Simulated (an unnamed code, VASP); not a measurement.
**Two plane-wave programs on BaY**

File INCAR:

```
ALGO = Normal
EDIFF = 1E-7
ENCUT = 520
GGA = PE
ISIF = 2
ISMEAR = 0
LASPH = T
LCHARG = F
LREAL = F
LWAVE = F
NBANDS = 29
NELM = 80
PREC = Accurate
SIGMA = 0.1
```

File KPOINTS:

```
k-points
0
Gamma
  4 4 4
```

The input POSCAR:

```
BaY
1.0
    2.2932885244     -6.0508727621      0.0000000000
    2.2932885244      6.0508727621      0.0000000000
    0.0000000000      0.0000000000      4.5555866634
Ba Y
2 2
Direct
    0.8540000000      0.1460000000      0.7500000000
    0.1460000000      0.8540000000      0.2500000000
    0.5500000000      0.4500000000      0.7500000000
    0.4500000000      0.5500000000      0.2500000000
```

Input for the unnamed code:

```yaml
crystal:
  lattice:
    - [2.2932885244, -6.0508727621, 0.0]
    - [2.2932885244, 6.0508727621, 0.0]
    - [0.0, 0.0, 4.5555866634]
  atoms:
    - { symbol: Ba, position: [0.854, 0.146, 0.75] }
    - { symbol: Ba, position: [0.146, 0.854, 0.25] }
    - { symbol: "Y", position: [0.55, 0.45, 0.75] }
    - { symbol: "Y", position: [0.45, 0.55, 0.25] }
basis:
  ecutwfc: 420
kpoints:
  mp_grid: { grid: [4, 4, 4] }
hamiltonian:
  xc: pbe
scf:
  occupations: { method: gaussian, width: 0.1 }
  lower_state_search: "off"
output:
  forces: true
  stress: true
  eigenvalues: true
```

Alike in both runs: task single point; functional PBE; k mesh 4 × 4 × 4; occupations gaussian, width 0.1 eV; no spin polarisation.

|  | VASP | unnamed code |
| --- | --- | --- |
| version | VASP 6.6.1 | unnamed code |
| potentials or method | VASP PAW PBE potentials, release 64 (Ba_sv, Y_sv) | scalar-relativistic, plane waves, PAW |
| plane-wave cutoff (eV) | 520 | 420 |
| valence electrons in the cell | 42 | 42 |

```csv
,VASP,unnamed code,unnamed code less VASP
gap on the k mesh at the Fermi level (eV),none,none,-
pressure (GPa),14.0,13.4,-0.67
"traceless stress, the component that is largest in VASP (GPa)",4.08,4.30,+0.221
rms of the force components (eV/Å),1.161,1.125,-0.0361
```

Atom by atom the forces differ by 0.043 eV/Å (rms over components). A gap of «none» marks a metal or a gap that the smearing closes. With one functional, cell and mesh, what is left measures potentials, basis and numerics.

The k mesh is coarse, so the values compare programs but aren't converged. Neither program's run includes spin-orbit coupling.

How long it took:

- unnamed code: 5 s of wall time on 1 thread of an Arm Neoverse V1, started by `dft run input.yaml --threads 1 --pin off --max-ram 2560MiB --backend cpu --events-out ev --progress --plain --runs-dir out`.

Each run was timed once on a host shared with other jobs, which can slow it. A time includes anything else that the run computed. The unnamed code was a development build.
